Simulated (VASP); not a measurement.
Input of a VASP 6.6.1 run:

POSCAR

```
Fe
1.0
   -1.3757097536      1.3757097536      1.3757097536
    1.3757097536     -1.3757097536      1.3757097536
    1.3757097536      1.3757097536     -1.3757097536
Fe
1
Direct
    0.0000000000      0.0000000000      0.0000000000
```

INCAR.step1

```
SYSTEM = Fe
  ALGO = Normal
  EDIFF = 1E-4
  ENCUT = 520
  GGA = PE
  ISMEAR = -1
  ISPIN = 2
  LASPH = .True.
  LCHARG = .False.
  LMAXMIX = 4
  LREAL = .False.
  LWAVE = .True.
  MAGMOM = 2.5
  NBANDS = 14
  NELM = 150
  PREC = Accurate
  SIGMA = 0.05
```

INCAR.step2

```
SYSTEM = Fe
  ALGO = Normal
  EDIFF = 1E-6
  ENCUT = 520
  ISIF = 2
  ISMEAR = -1
  ISPIN = 2
  ISTART = 1
  IVDW = 12
  LASPH = .True.
  LCHARG = .False.
  LMAXMIX = 4
  LMIXTAU = .True.
  LORBIT = 11
  LREAL = .False.
  LWAVE = .False.
  MAGMOM = 2.5
  METAGGA = R2SCAN
  NBANDS = 14
  NELM = 150
  PREC = Accurate
  SIGMA = 0.05
  VDW_A1 = 0.49484001
  VDW_A2 = 5.73083694
  VDW_S6 = 1.0
  VDW_S8 = 0.78981345
```

File KPOINTS:

```
k-points
0
Gamma
  21 21 21
  0 0 0
```

Potentials or basis: VASP PAW PBE potentials, release 64 (Fe).

The run is started by

```console
$ cat potpaw_PBE.64/Fe/POTCAR > POTCAR
$ cp INCAR.step1 INCAR
$ mpirun -np 1 vasp_std > vasp.out
$ cp INCAR.step2 INCAR
$ mpirun -np 1 vasp_std > vasp.out
```

(1) Estimate the dispersion energy per atom.

(2) What does it give for the site moments?

Results:

(1) -0.183 eV.

(2) Fe +2.46 μB.

The r2SCAN+D3(BJ) single point behind this needed 3 min of wall time on one MPI rank of AMD EPYC 9R45 (Zen 5). The host was shared, so the time is rough.
